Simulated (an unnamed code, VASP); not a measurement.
# Si2W: VASP beside the unnamed code

```
Si W
1.0
    -1.62539    1.62539    3.73222
     1.62539   -1.62539    3.73222
     1.62539    1.62539   -3.73222
Si W
2 1
Direct
  0.33466 0.33466 0.00000
  0.66534 0.66534 0.00000
  0.00000 0.00000 0.00000
```

Alike in both runs: task single point; functional LDA; k mesh 20 × 20 × 20; occupations gaussian, width 0.15 eV; no spin polarisation.

```csv
,VASP,unnamed code
version,VASP 6.6.1,unnamed code
potentials or method,"VASP PAW LDA potentials, release 64 (Si, W_sv)","scalar-relativistic, plane waves, PAW"
plane-wave cutoff (eV),520,420
valence electrons in the cell,22,22
```

VASP gave:

| Item | Value |
| --- | --- |
| gap on the k mesh at the Fermi level (eV) | none |
| pressure (GPa) | 3.1 |
| traceless stress, the component that is largest in VASP (GPa) | 19.62 |
| rms of the force components (eV/Å) | 0.006 |

Question: Which values does the unnamed code return?

Answer: gap on the k mesh at the Fermi level (eV): none; pressure (GPa): 2.4; traceless stress, the component that is largest in VASP (GPa): 19.53; rms of the force components (eV/Å): 0.008.

The unnamed code warns that its potentials were made for another functional, while VASP's fit it. LDA's correlation is that of Perdew and Zunger in VASP and of Perdew and Wang (1992) in the unnamed code. Atom by atom the forces differ by 0.001 eV/Å (rms over components). A gap of «none» marks a metal or a gap that the smearing closes.

Spin-orbit coupling is off throughout.

Time and hardware:

|  | VASP | unnamed code |
| --- | --- | --- |
| wall time | not given | 19 s |
| run on | 1 core | 2 threads |
| processor | Intel Xeon 6975P-C (Granite Rapids) | Arm Neoverse N1 |
| launch command | `mpirun -np 1 vasp_std > vasp.out` | `dft run input.yaml --threads 2 --pin off --max-ram 4096MiB --backend cpu --events-out ev --progress --plain --runs-dir out` |

Each time is that of a single run on a host shared with other jobs, which can slow it. A time includes anything else that the run computed. The unnamed code was a development build.
